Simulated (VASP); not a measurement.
Here is a VASP 6.6.1 calculation.

INCAR

```
SYSTEM = MoS2
  PREC = Accurate
  ENCUT = 400
  EDIFF = 1E-6
  ISMEAR = 0
  SIGMA = 0.04
  LREAL = .FALSE.
  LASPH = .TRUE.
  NELM = 120
  ALGO = Normal
  ISIF = 2
  LWAVE = .FALSE.
  LCHARG = .FALSE.
  LDIPOL = .TRUE.
  IDIPOL = 3
  DIPOL = 0.5 0.5 0.363
  GGA = PS
  IVDW = 12
  NBANDS = 20
  GGA_COMPAT = .FALSE.
  NELMDL = -8
```

File KPOINTS:

```
Automatic mesh
0
G
  12 12 1
  0 0 0
```

POSCAR

```
MoS2
1.0
    3.1736137072      0.0000000000      0.0000000000
   -1.5868068536      2.7484300922      0.0000000000
    0.0000000000      0.0000000000     25.9000000000
S Mo
2 1
Direct
    0.6666666667      0.3333333333      0.3038405318
    0.6666666667      0.3333333333      0.4228598301
    0.3333333333      0.6666666667      0.3634662098
```

Potentials or basis: VASP PAW PBE potentials, release 64 (S, Mo_sv).

Launch:

```console
$ cat potpaw_PBE.64/S/POTCAR potpaw_PBE.64/Mo_sv/POTCAR > POTCAR
$ mpirun -np 1 vasp_std > vasp.out
```

Estimate the dispersion energy per atom.

-0.242 eV.

Predict the band gap on the k mesh.

1.59 eV (least direct gap 1.68 eV).

Estimate the largest force.

0.113 eV/Å.

Forces on the atoms (eV/Å):
```
S    0.000  0.000 -0.019
S    0.000  0.000  0.113
Mo   0.000  0.000 -0.094
```

Caveat: the PAW data sets were made with another functional, which shifts forces and pressure a little.

Timing: the PBEsol+D3(BJ) single point behind this (3 atoms in its input) took 85 s of wall time on one MPI rank of Intel Xeon 8481C. The host was shared with other jobs, which can slow a run.
